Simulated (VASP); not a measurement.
Set up this calculation in VASP 6.6.1, as the native input.

```yaml
Task: single point
Functional: LDA
Potentials_or_basis: VASP PAW LDA potentials, release 64 (Sn_d, O)
Cutoff: 520 eV
k_mesh: 10 × 10 × 10
Occupations: gaussian, width 0.01 eV
Spin: no spin polarisation
Dipole_correction: no
Further_INCAR_settings: ALGO = Normal; EDIFF = 1e-07; NBANDS = 35
```

The structure of SnO2 lies in POSCAR:

```
SnO2
1.0
   -1.9996376971      1.9996376971      5.1012502017
    1.9996376971     -1.9996376971      5.1012502017
    1.9996376971      1.9996376971     -5.1012502017
Sn O
2 4
Direct
    0.7500000000      0.2500000000      0.5000000000
    0.0000000000      0.0000000000      0.0000000000
    0.7963396031      0.7963396031      0.0000000000
    0.9536603969      0.4536603969      0.5000000000
    0.2036603969      0.2036603969      0.0000000000
    0.5463396031      0.0463396031      0.5000000000
```

The input as run:

INCAR

```
SYSTEM = SnO2
ALGO = Normal ; EDIFF = 1E-7
ENCUT = 520 ; ISIF = 2
ISMEAR = 0 ; LASPH = .TRUE.
LCHARG = .TRUE. ; LELF = .TRUE.
LREAL = .FALSE. ; LVHAR = .TRUE.
LWAVE = .FALSE. ; NBANDS = 35
NELM = 80 ; PREC = Accurate
SIGMA = 0.01
```

KPOINTS

```
k-points
0
G
  10 10 10
  0 0 0
```

Potentials or basis: VASP PAW LDA potentials, release 64 (Sn_d, O).

Launch:

```bash
$ cat potpaw_LDA.64/Sn_d/POTCAR potpaw_LDA.64/O/POTCAR > POTCAR
$ mpirun -np 1 vasp_std > vasp.out
```

Results of the run:

```yaml
Pressure: -2.2 GPa
Largest_force: 0.110 eV/Å
Band_gap_on_the_k_mesh: 1.58 eV (least direct gap 1.98 eV)
```

Caveat: spin-orbit coupling is left out, which moves the levels of the heavy elements.

Wall time 7.1 min on 1 thread of Intel(R) Xeon(R) Platinum 8488C (Sapphire Rapids) (shared host), peak memory 0.4 GiB.
